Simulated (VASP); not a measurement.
The system is Pb.

```
CELL_PARAMETERS angstrom
0.00000 2.47502 2.47502
2.47502 0.00000 2.47502
2.47502 2.47502 0.00000
ATOMIC_POSITIONS crystal
Pb 0.00000 0.00000 0.00000
```

```yaml
Program: VASP 6.6.1
Task: relaxation of cell and atoms
Functional: PBE
Potentials_or_basis: VASP PAW PBE potentials, release 64 (Pb_d)
Cutoff: 500 eV
k_mesh: 20 × 20 × 20
Occupations: gaussian, width 0.1 eV
Spin: no spin polarisation
```

At the start: pressure 2.3 GPa; volume 30.32 Å³/atom.

Problem. Where does the relaxation end?

Solution. Over 3 steps the energy falls by 11.5 meV/atom and the volume is 31.98 Å³/atom (+5.5 %); space group Fm-3m (No. 225, to 0.1 Å) before and after.

The path:
| step | energy change (eV) | largest force (eV/Å) | pressure (GPa) | volume (Å³) |
| --- | --- | --- | --- | --- |
| 1 | 0.0000 | 0.0000 | 2.35 | 30.32 |
| 2 | -0.0111 | 0.0000 | -0.39 | 32.32 |
| 3 | -0.0115 | 0.0000 | 0.01 | 31.98 |

Final structure:
```
CELL_PARAMETERS angstrom
0.00000 2.51931 2.51931
2.51931 0.00000 2.51931
2.51931 2.51931 0.00000
ATOMIC_POSITIONS crystal
Pb 0.00000 0.00000 0.00000
```

The PBE cell relaxation behind this needed 6.1 min of wall time on one MPI rank of Intel Xeon 8259CL. The command was `mpirun -np 1 vasp_std > vasp.out`. The host was shared, so the time is rough.
